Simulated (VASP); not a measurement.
A run of VASP 6.6.1 is set up as follows.

INCAR

```
SYSTEM = Al2O3
PREC = Accurate ; ENCUT = 520
EDIFF = 1E-7 ; ISMEAR = 0
SIGMA = 0.01 ; LREAL = .FALSE.
LASPH = .TRUE. ; NELM = 80
ALGO = Normal ; ISIF = 2
LWAVE = .FALSE. ; LCHARG = .FALSE.
GGA = CA ; NBANDS = 20
```

KPOINTS

```
Automatic mesh
0
G
  3 3 1
  0 0 0
```

POSCAR

```
Al2O3
1.0
    2.8436373381     -0.0068237300     -0.0009189683
   -1.4277112092      2.4683363605      0.0007013703
   -0.0029811870      0.0009030766      9.2603359516
Al O
2 3
Direct
    0.0176283290      0.0229489980      0.1474210539
    0.0016695822     -0.0047384792      0.8518333309
    0.3487528339      0.6880731144      0.2185650325
    0.6695958076      0.3411446972     -0.0002988593
    0.3338830895      0.6629699974      0.7806537091
```

Potentials or basis: VASP PAW LDA potentials, release 64 (Al, O).

Command:

```sh
$ cat potpaw_LDA.64/Al/POTCAR potpaw_LDA.64/O/POTCAR > POTCAR
$ mpirun -np 1 vasp_std > vasp.out
```

**Question.** Predict the largest force.

**Answer.** 0.040 eV/Å.

**Question.** Predict the pressure.

**Answer.** 0.7 GPa.

Stress tensor (GPa, compression positive):
```
 0.98 -0.01  0.00
-0.01  0.97 -0.01
 0.00 -0.01  0.17
```

Caveat: the k points lie up to 0.85 Å⁻¹ apart.

The LDA single point behind this (5 atoms in its input) took 4.8 s (wall time) on one MPI rank of Intel Xeon 6975P-C (Granite Rapids). The host was shared with other jobs.
